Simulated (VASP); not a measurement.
**MoSe2: single point with PBE+D3(BJ)**

Crystal: MoSe2.

```
Mo Se
1.0
     3.27693    0.00000    0.00000
    -1.63847    2.83791    0.00000
     0.00000    0.00000   12.73006
Mo Se
2 4
Direct
  0.33333 0.66667 0.25000
  0.66667 0.33333 0.75000
  0.33333 0.66667 0.61849
  0.66667 0.33333 0.11849
  0.33333 0.66667 0.88151
  0.66667 0.33333 0.38151
```

```yaml
Program: VASP 6.6.1
Task: single point
Functional: PBE
Dispersion: D3(BJ)
Potentials_or_basis: VASP PAW PBE potentials, release 64 (Mo_sv, Se)
Cutoff: 500 eV
k_mesh: 15 × 15 × 4
Occupations: gaussian, width 0.02 eV
Spin: no spin polarisation
Dipole_correction: no
Further_INCAR_settings: ALGO = Normal; EDIFF = 1e-06; NBANDS = 35
```

| Quantity | Value |
| --- | --- |
| Pressure | 0.3 GPa |
| Largest force | 0.036 eV/Å |
| Band gap on the k mesh | 0.76 eV (least direct gap 1.46 eV) |
| Dispersion energy per atom | -0.479 eV |

Forces on the atoms (eV/Å):
```
Mo   0.000  0.000  0.000
Mo   0.000  0.000  0.000
Se   0.000  0.000 -0.036
Se   0.000  0.000 -0.036
Se   0.000  0.000  0.036
Se   0.000  0.000  0.036
```

Stress tensor (GPa, compression positive):
```
0.24 0.00 0.00
0.00 0.24 0.00
0.00 0.00 0.33
```

Levels at points of the mesh, in eV from the valence-band top:
```tsv
k point	band 24	band 25	band 26	band 27	band 28	band 29
(0.00, 0.00, 0.00)	-1.20	-0.68	0.00	2.46	2.46	2.55
(0.00, 0.00, 0.50)	-1.52	-0.16	-0.16	2.48	2.48	2.48
```

Wall time 3 min on 1 thread of Oxide Virtual Turin-like Processor (shared host), peak memory 0.36 GiB.

A k mesh can miss the band edges. Expect the measured gap to be larger: semilocal functionals such as PBE lack the derivative discontinuity.
